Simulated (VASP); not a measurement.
# NbInSe4 (P-6m2) in VASP: relaxation of cell and atoms with PBE

Aim: the relaxation of cell and atoms of NbInSe4 with PBE.

All numbers are computed with VASP 6.6.1; they aren't measurements. Logs are shortened: lines on timing, memory, paths and dates and some standing lists are left out, and cuts for length are marked.

### 1 The cell of the first run

It takes space group P-6m2 (No. 187, hexagonal). The conventional cell has a = 6.034 Å, b = 6.034 Å, c = 4.826 Å, α = 90.00°, β = 90.00°, γ = 120.00°. Nb (site symmetry -6m2) has 3 In at 3.48 Å and 15 Se at 3.48 to 3.86 Å within 4.6 Å. Within 4.0 Å of In (site symmetry -6m2) lie 9 Se at 3.00 to 3.48 Å and 3 Nb at 3.48 Å. Se (site symmetry -6m2) has 6 Se at 2.95 Å and 3 In at 3.48 Å and 3 Nb at 3.48 Å within 3.9 Å. Within 3.9 Å of Se (site symmetry mm2) lie 6 Se at 2.94 to 3.09 Å and 2 In at 3.00 Å and 4 Nb at 3.86 Å.

The cell was generated, and may not be a known phase.

### 2 Relaxation of cell and atoms, PBE, collinear spin

File INCAR:

```
SYSTEM = NbInSe4
ALGO = Normal
EDIFF = 1E-7
EDIFFG = -0.04
ENCUT = 500
GGA = PE
GGA_COMPAT = .FALSE.
IBRION = 2
ISIF = 3
ISMEAR = 0
ISPIN = 2
LASPH = .TRUE.
LCHARG = .FALSE.
LMAXMIX = 4
LORBIT = 11
LREAL = .FALSE.
LWAVE = .FALSE.
MAGMOM = 2.64 0.17 -0.11 -0.06 -0.06 -0.06
NELM = 200
NELMIN = 4
NSW = 90
PREC = Accurate
SIGMA = 0.1
```

File KPOINTS:

```
k-points
0
G
  3 3 4
  0 0 0
```

File POSCAR:

```
NbInSe4
1.0
    6.0339694600      0.0000000000      0.0000000000
   -3.0169847300      5.2255708400      0.0000000000
    0.0000000000      0.0000000000      4.8258098100
Nb In Se
1 1 4
Direct
    0.6666666700      0.3333333300      0.0000000000
    0.0000000000      0.0000000000      0.0000000000
    0.3333333300      0.6666666700      0.0000000000
    0.6584224500      0.8292112300      0.5000000000
    0.1707887700      0.8292112300      0.5000000000
    0.1707887700      0.3415775500      0.5000000000
```

Potentials or basis: VASP PAW PBE potentials, release 64 (Nb_sv, In_d, Se).

Run with:

```bash
> cat potpaw_PBE.64/Nb_sv/POTCAR potpaw_PBE.64/In_d/POTCAR potpaw_PBE.64/Se/POTCAR > POTCAR
> mpirun -np 1 vasp_std > vasp.out
```

OUTCAR:

```text
SYSTEM = NbInSe4
   EDIFF = 1E-7
   EDIFFG = -0.04
   ENCUT = 500
   GGA = PE
   IBRION = 2
   ISIF = 3
   ISMEAR = 0
   ISPIN = 2
   LASPH = .TRUE.
   LORBIT = 11
   LREAL = .FALSE.
   NELM = 200
   NELMIN = 4
   NSW = 90
   PREC = Accurate

 ion  position               nearest neighbor table
   1  0.667  0.333  0.000-   2 3.48   2 3.48   2 3.48
   2  0.000  0.000  0.000-   5 3.00   5 3.00   4 3.00   4 3.00   6 3.00   6 3.00   1 3.48   1 3.48
                             1 3.48
   3  0.333  0.667  0.000-
   4  0.658  0.829  0.500-   2 3.00   2 3.00
   5  0.171  0.829  0.500-   2 3.00   2 3.00
   6  0.171  0.342  0.500-   2 3.00   2 3.00

  LATTYP: Found a hexagonal cell.
 ALAT       =     6.0339694600
 C/A-ratio  =     0.7997736551

  Lattice vectors:

 A1 = (   6.0339694600,   0.0000000000,   0.0000000000)
 A2 = (  -3.0169847300,   5.2255708400,   0.0000000000)
 A3 = (   0.0000000000,   0.0000000000,   4.8258098100)

Analysis of symmetry for initial positions (statically):
=====================================================================
 Subroutine PRICEL returns:
 Original cell was already a primitive cell.

 Routine SETGRP: Setting up the symmetry group for a
 hexagonal supercell.

 Subroutine GETGRP returns: Found 12 space group operations
 (whereof 12 operations were pure point group operations)
 out of a pool of 24 trial point group operations.

The static configuration has the point symmetry D_3h.

Analysis of symmetry for dynamics (positions and initial velocities):
=====================================================================
 Subroutine PRICEL returns:
 Original cell was already a primitive cell.

 Routine SETGRP: Setting up the symmetry group for a
 hexagonal supercell.

 Subroutine GETGRP returns: Found 12 space group operations
 (whereof 12 operations were pure point group operations)
 out of a pool of 24 trial point group operations.

The dynamic configuration has the point symmetry D_3h.

Analysis of structural, dynamic, and magnetic symmetry:
=====================================================================
 Subroutine PRICEL returns:
 Original cell was already a primitive cell.

 Routine SETGRP: Setting up the symmetry group for a
 hexagonal supercell.

 Subroutine GETGRP returns: Found 12 space group operations
 (whereof 12 operations were pure point group operations)
 out of a pool of 24 trial point group operations.

The overall configuration has the point symmetry D_3h.

 Subroutine INISYM returns: Found 12 space group operations
 (whereof 12 operations are pure point group operations),
 and found     1 'primitive' translations

----------------------------------------------------------------------------------------

                                     Primitive cell

  volume of cell :     152.1623

  direct lattice vectors                    reciprocal lattice vectors
     6.033969460  0.000000000  0.000000000     0.165728383  0.095683326  0.000000000
    -3.016984730  5.225570840  0.000000000     0.000000000  0.191366653  0.000000000
     0.000000000  0.000000000  4.825809810     0.000000000  0.000000000  0.207219107

  length of vectors
     6.033969460  6.033969462  4.825809810     0.191366653  0.191366653  0.207219107

  position of ions in fractional coordinates (direct lattice)
     0.666666670  0.333333330  0.000000000
     0.000000000  0.000000000  0.000000000
     0.333333330  0.666666670  0.000000000
     0.658422450  0.829211230  0.500000000
     0.170788770  0.829211230  0.500000000
     0.170788770  0.341577550  0.500000000

  ion indices of the primitive-cell ions
   primitive index   ion index
                 1           1
                 2           2
                 3           3
                 4           4
                 5           5
                 6           6

----------------------------------------------------------------------------------------

 KPOINTS: k-points

Automatic generation of k-mesh.
 Grid dimensions read from file:
 generate k-points for:    3    3    4

 Generating k-lattice:

  Cartesian coordinates                     Fractional coordinates (reciprocal lattice)
     0.055242794  0.031894442  0.000000000     0.333333333  0.000000000  0.000000000
     0.000000000  0.063788884  0.000000000     0.000000000  0.333333333  0.000000000
     0.000000000  0.000000000  0.051804777     0.000000000  0.000000000  0.250000000

  Length of vectors
     0.063788884  0.063788884  0.051804777

  Shift w.r.t. Gamma in fractional coordinates (k-lattice)
     0.000000000  0.000000000  0.000000000

 Subroutine IBZKPT returns following result:
 ===========================================

 Found      9 irreducible k-points:

 Following reciprocal coordinates:
            Coordinates               Weight
  0.000000  0.000000  0.000000      1.000000
  0.333333 -0.000000  0.000000      6.000000
  0.333333  0.333333  0.000000      2.000000
  0.000000  0.000000  0.250000      2.000000
  0.333333 -0.000000  0.250000     12.000000
  0.333333  0.333333  0.250000      4.000000
  0.000000  0.000000  0.500000      1.000000
  0.333333 -0.000000  0.500000      6.000000
  0.333333  0.333333  0.500000      2.000000
   k-points           NKPTS =      9   k-points in BZ     NKDIM =      9   number of bands    NBANDS=     31
   number of dos      NEDOS =    301   number of ions     NIONS =      6
   total plane-waves  NPLWV =  82944
   dimension x,y,z NGX =    48 NGY =   48 NGZ =   36
   dimension x,y,z NGXF=    96 NGYF=   96 NGZF=   72
   ions per type =               1   1   4
   NGX,Y,Z   is equivalent  to a cutoff of  13.22, 13.22, 12.40 a.u.
   NGXF,Y,Z  is equivalent  to a cutoff of  26.45, 26.45, 24.80 a.u.
 SYSTEM =  NbInSe4
   PREC   = accura    normal or accurate (medium, high low for compatibility)
   ISTART =      0    job   : 0-new  1-cont  2-samecut
   ICHARG =      2    charge: 1-file 2-atom 10-const
   ISPIN  =      2    spin polarized calculation?
   LNONCOLLINEAR =      F non collinear calculations
   LSORBIT =      F    spin-orbit coupling
   LASPH  =      T    aspherical Exc in radial PAW
   ENCUT  =  500.0 eV  36.75 Ry    6.06 a.u.  11.00 11.00  8.80*2*pi/ulx,y,z
   NELM   =    200;   NELMIN=  4; NELMDL= -5     # of ELM steps
   EDIFF  = 0.1E-06   stopping-criterion for ELM
   LREAL  =      F    real-space projection
   EDIFFG = -.4E-01   stopping-criterion for IOM
   NSW    =     90    number of steps for IOM
   IBRION =      2    ionic relax: 0-MD 1-quasi-New 2-CG
   NFREE  =      1    steps in history (QN), initial steepest desc. (CG)
   ISIF   =      3    stress and relaxation
   ISYM   =      2    0-nonsym 1-usesym 2-fastsym
   POTIM  = 0.5000    time-step for ionic-motion
   TEBEG  =    0.0;   TEEND  =   0.0 temperature during run
   PSTRESS=    0.0 pullay stress
   NELECT =      50.0000    total number of electrons
   NUPDOWN=      -1.0000    fix difference up-down
   EMIN   =  10.00;   EMAX   =-10.00  energy-range for DOS
   EFERMI =   0.00;   METHOD = LEGACY
   ISMEAR =     0;   SIGMA  =   0.10  broadening in eV -4-tet -1-fermi 0-gaus
   EFERMI_NEDOS =   21; number of points for ismear=-14 and -15
   IALGO  =     38    algorithm
   IMIX   =      4    mixing-type and parameters
     AMIX     =   0.40;   BMIX     =  1.00
     AMIX_MAG =   1.60;   BMIX_MAG =  1.00
  volume/ion in A,a.u.               =      25.36       171.14
  Fermi-wavevector in a.u.,A,eV,Ry     =   1.129698  2.134820 17.364004  1.276218
  Thomas-Fermi vector in A             =   2.266393
   LORBIT       =     11    0 simple, 1 ext, 2 COOP (PROOUT), +10 PAW based schemes
   GGA     = PE    functional components
   LHFCALC =     F    Hartree Fock is set to
   AEXX    =    0.0000 exact exchange contribution
   IVDW    =     0    specifies the selected vdW correction
   LEPSILON=     F    determine dielectric tensor
   LRPA    =     F    only Hartree local field effects (RPA)
 conjugate gradient relaxation of ions
 spin polarized calculation
 Gauss-broadening in eV      SIGMA  =   0.10
  energy-cutoff  :      500.00
  volume of cell :      152.16
 maximum number of plane-waves:      3882
 NGX is ok and might be reduce to    48

--------------------------------------- Ionic step        1  -------------------------------------------

 number of electron      49.9999993 magnetization       2.7400900

 Free energy of the ion-electron system (eV)
  ---------------------------------------------------
  ext. energy  EPLUGINS =         0.00000000
  ---------------------------------------------------
  free energy    TOTEN  =       -21.31068482 eV

  energy without entropy =      -21.27449892  energy(sigma->0) =      -21.29259187

------------------------ aborting loop because EDIFF is reached ----------------------------------------

  FORCE on cell =-STRESS in cart. coord.  units (eV):
  Direction    XX          YY          ZZ          XY          YZ          ZX
  --------------------------------------------------------------------------------------
  -------------------------------------------------------------------------------------
  Total       -3.2693108     -3.2693108     -0.4340788      0.0000000      0.0000000      0.0000000
  in kB      -34.4238740    -34.4238741     -4.5705886      0.0000000      0.0000000      0.0000000
  external PRESSURE =     -24.4727789 kB  Pullay stress =       0.0000000 kB
[... 1352 lines left out ...]
     30       7.5949      0.00000
     31       8.2466      0.00000

[... ionic steps 4 to 27 ...]

--------------------------------------- Ionic step       28  -------------------------------------------

 number of electron      49.9999981 magnetization       3.9899984

------------------------ aborting loop because EDIFF is reached ----------------------------------------
[... 75 lines left out ...]
--------------------------------------- Ionic step       30  -------------------------------------------

 number of electron      49.9999981 magnetization       3.9909512

 Free energy of the ion-electron system (eV)
  ---------------------------------------------------
  ext. energy  EPLUGINS =         0.00000000
  ---------------------------------------------------
  free energy    TOTEN  =       -22.62318989 eV

  energy without entropy =      -22.58725613  energy(sigma->0) =      -22.60522301

 E-fermi :   4.2456     XC(G=0):  -9.1227

 val. band max:        4.2435059021   @ k =   0.3333  -0.0000   0.0000
 cond. band min:       4.2721640261   @ k =   0.3333   0.3333   0.5000
 fundamental gap:      0.0286581240
 Fermi energy:         4.2456447834
[... 648 lines left out ...]
  FREE ENERGIE OF THE ION-ELECTRON SYSTEM (eV)
  ---------------------------------------------------
  free  energy   TOTEN  =       -22.6231898930 eV

  energy  without entropy=      -22.5872561256  energy(sigma->0) =      -22.60522301

 reached required accuracy - stopping structural energy minimisation

 total charge

# of ion       s       p       d       tot
------------------------------------------
    1        2.127   5.914   2.572  10.613
    2        1.050   0.451   9.855  11.356
    3        1.491   2.217   0.032   3.739
    4        1.510   2.155   0.055   3.719
    5        1.510   2.155   0.055   3.719
    6        1.510   2.155   0.055   3.719
--------------------------------------------------
tot          9.197  15.046  12.625  36.867

 magnetization (x)

# of ion       s       p       d       tot
------------------------------------------
    1        0.063   0.022   2.197   2.283
    2       -0.022   0.163   0.018   0.159
    3        0.020  -0.130   0.013  -0.097
    4        0.010   0.084   0.005   0.100
    5        0.010   0.084   0.005   0.100
    6        0.010   0.084   0.005   0.100
--------------------------------------------------
tot          0.092   0.307   2.244   2.644
```

It took 40 min on 1 thread of AMD EPYC 9755, shared host; peak memory 0.35 GiB.

What came out:

```yaml
Free_energy: -22.6232 eV
Relaxed_volume: 27.91 Å³/atom
Relaxed_cell: a = 5.193 Å, b = 5.193 Å, c = 7.171 Å, α = 90.00°, β = 90.00°, γ = 120.00°
Space_group_after_relaxing_to_0.1_Å: P-6m2 (No. 187)
Energy_gained_by_relaxing: 218.8 meV/atom
Ionic_steps: 30
Pressure_after_relaxing: 0.0 GPa
Largest_force_after_relaxing: 0.034 eV/Å
Band_gap_on_the_k_mesh: zero (filled and empty bands overlap)
Net_moment: 3.99 μB per cell
Site_moments: Nb +2.28; In +0.16; Se -0.10, +0.10 (each value once) μB
Valence_electrons_inside_the_program's_atomic_spheres: Nb 10.61; In 11.36; Se 3.74, 3.72 (each value once)
```

Forces in eV/Å, atoms in the order of the input:
```
Nb   0.000  0.000  0.000
In   0.000  0.000  0.000
Se   0.000  0.000  0.000
Se  -0.030 -0.017  0.000
Se   0.030 -0.017  0.000
Se   0.000  0.034  0.000
```

The path:
```csv
step,energy change (eV),largest force (eV/Å),pressure (GPa),volume (Å³)
1,0.0000,0.4913,-2.45,152.16
2,-0.1413,0.3760,0.12,143.76
3,-0.1539,0.3017,1.29,140.79
4,-0.2371,0.0856,0.94,141.30
5,-0.3846,0.3334,1.93,142.14
6,0.1630,4.3606,11.17,141.29
7,-0.4668,0.4453,2.65,142.23
8,-0.4444,1.5006,5.38,142.03
9,-0.5020,0.9188,3.93,142.19
10,-0.5499,0.9490,3.62,143.74
11,-0.6574,1.0796,3.01,148.30
12,-0.7857,1.7912,3.11,157.00
13,0.0511,6.2523,7.27,172.77
14,-0.7984,1.9800,3.19,158.43
15,-1.0113,1.1693,0.87,165.63
16,-1.1133,0.4629,-1.27,174.33
17,-1.1172,0.3393,-1.67,176.29
18,-1.1743,0.3794,-1.27,175.20
19,-1.2431,0.4850,-0.05,172.52
20,-1.2440,0.4992,0.16,172.12
21,-1.2686,0.3033,-0.13,171.97
22,-1.2872,0.1451,-0.35,171.75
23,-1.2924,0.0388,0.03,171.29
24,-1.2950,0.0699,-0.31,171.51
25,-1.2955,0.0531,-0.26,171.46
26,-1.3059,0.0522,-0.26,170.20
27,-1.3111,0.0509,-0.26,168.53
28,-1.3116,0.0321,0.26,166.79
29,-1.3121,0.0408,0.04,167.50
30,-1.3125,0.0344,0.04,167.47
```

Final structure:
```cif
data_structure
_symmetry_space_group_name_H-M 'P 1'
_symmetry_Int_Tables_number 1
_cell_length_a 5.1931
_cell_length_b 5.1931
_cell_length_c 7.1706
_cell_angle_alpha 90.000
_cell_angle_beta 90.000
_cell_angle_gamma 120.000
_cell_volume 167.47
loop_
_atom_site_label
_atom_site_type_symbol
_atom_site_fract_x
_atom_site_fract_y
_atom_site_fract_z
_atom_site_occupancy
Nb1 Nb 0.66667 0.33333 0.00000 1
In1 In 0.00000 0.00000 0.00000 1
Se1 Se 0.33333 0.66667 0.00000 1
Se2 Se 0.66267 0.83134 0.50000 1
Se3 Se 0.16866 0.83134 0.50000 1
Se4 Se 0.16866 0.33733 0.50000 1
```

Caveat: the k points lie up to 0.47 Å⁻¹ apart in the final cell, too coarse for converged energies and pressures of a metal; a cell axis changed by over 15 % at a fixed basis, so the end point is rough; spin-orbit coupling is left out, which moves the levels of the heavy elements.

The gap in the log of VASP goes by the Fermi energy; the results here count the filled bands.